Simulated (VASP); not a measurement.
A run of VASP 6.6.1 is set up as follows.

The input INCAR:

```
ALGO = Normal
DIPOL = 0.5 0.5 0.363
EDIFF = 1E-7
ENCUT = 520
GGA = PE
IDIPOL = 3
ISIF = 2
ISMEAR = 0
LASPH = True
LCHARG = True
LDIPOL = True
LELF = True
LREAL = False
LVACPOTAV = True
LVHAR = True
LWAVE = False
NBANDS = 27
NELM = 80
PREC = Accurate
SIGMA = 0.1
```

File KPOINTS:

```
k-points
0
Gamma
  10 10 1
```

POSCAR

```
Ta3N
1.0
    2.8743098524      0.0000000000      0.0000000000
   -0.9581032841      2.7099253172      0.0000000000
    0.0000000000      0.0000000000     20.0266897040
Ta N
3 1
Direct
    0.5000000000      0.5000000000      0.1997334587
    0.0000000000      0.0000000000      0.3127671377
    0.5000000000      0.5000000000      0.4257663064
    0.5000000000      0.6666666667      0.5118735025
```

Potentials or basis: VASP PAW PBE potentials, release 64 (Ta_pv, N).

The run is started by

```sh
$ cat potpaw_PBE.64/Ta_pv/POTCAR potpaw_PBE.64/N/POTCAR > POTCAR
$ mpirun -np 1 vasp_std > vasp.out
```

Predict the largest force.

1.624 eV/Å.

Predict the band gap on the k mesh.

zero (bands 19 and 20 overlap by 0.40 eV).

Forces in eV/Å, atoms in the order of the input:
```
Ta   0.041  0.003  0.235
Ta   0.117  0.031 -0.961
Ta   0.672 -1.401  0.437
N   -0.830  1.367  0.288
```

Caveat: spin-orbit coupling is left out, which moves the levels of the heavy elements.

Time and hardware: the PBE single point behind this (4 atoms in its input) took 9 min on one MPI rank of Intel Xeon 6975P-C (Granite Rapids). The host was shared with other jobs.
